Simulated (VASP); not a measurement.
Here is a VASP 6.6.1 calculation.

INCAR

```
PREC = Accurate ; ENCUT = 520
EDIFF = 1E-6 ; ISMEAR = -1
SIGMA = 0.01 ; LREAL = Auto
LASPH = True ; NELM = 120
ALGO = Normal ; ISIF = 2
LWAVE = False ; LCHARG = False
GGA = PE ; NBANDS = 87
GGA_COMPAT = False
```

KPOINTS

```
Automatic mesh
0
Gamma
  1 1 1
```

The input POSCAR:

```
Al15ZnN15
1.0
    6.2595139100      0.0000000600      0.0000000000
   -3.1297570100      5.4208980300      0.0000000000
    0.0000000000      0.0000000000     10.0348065900
Al Zn N
15 1 15
Direct
    0.3291419464      0.1665735041      0.2142365157
    0.3393380887      0.1628409121      0.7299310589
    0.1673831551      0.3297199062      0.9949404516
    0.3300832047      0.6720439971      0.2464128210
    0.1621254940      0.8412892043      0.5079505972
    0.3381952745      0.6573951327      0.7539069071
    0.1666135639      0.8303369599      0.9911047025
    0.8211101624      0.1651554679      0.2460562621
    0.6640119614      0.3436605798      0.5102283690
    0.8408229817      0.1606770584      0.7569663582
    0.6674440380      0.3329885473      0.9910771982
    0.8297531766      0.6674117333      0.2486319968
    0.6581990593      0.8384891092      0.4933679544
    0.8381296632      0.6660016347      0.7544411476
    0.6669554812      0.8290484224      1.0024012830
    0.1445543990      0.3462640288      0.4801556419
    0.1605829038      0.3333740979      0.1914760372
    0.3342516742      0.1638449893      0.9419480002
    0.3249199907      0.1867164767      0.5309760534
    0.3333231696      0.6976161439      0.4322226802
    0.1615376238      0.8337439600      0.1849354029
    0.3358688321      0.6619397672      0.9448370444
    0.1633056307      0.8117955671      0.7024184210
    0.7940658856      0.1625689964      0.4321994611
    0.6617350220      0.3362387468      0.1848986309
    0.8340977348      0.1610889829      0.9473920513
    0.6919315443      0.3394334201      0.7056999989
    0.8315212633      0.6728167418      0.4412225547
    0.6626053254      0.8321145196      0.1922766505
    0.8330299113      0.6673110119      0.9436161938
    0.6721669619      0.8294594244      0.6904973143
```

Potentials or basis: VASP PAW PBE potentials, release 64 (Al, Zn, N).

Run with:

```sh
$ cat potpaw_PBE.64/Al/POTCAR potpaw_PBE.64/Zn/POTCAR potpaw_PBE.64/N/POTCAR > POTCAR
$ mpirun -np 1 vasp_gam > vasp.out
```

(1) Estimate the pressure.

(2) What does it give for the largest force?

(3) Estimate the band gap on the k mesh.

Results:

(1) 3.3 GPa.

(2) 0.979 eV/Å.

(3) 2.94 eV.

Caveat: the k points lie up to 1.16 Å⁻¹ apart, too coarse for converged energies, forces and pressures.

Timing: the PBE single point behind this (31 atoms in its input) took 60 s of wall time on one MPI rank of AMD EPYC 7R43 (Zen 3). The host was shared, so the time is rough.
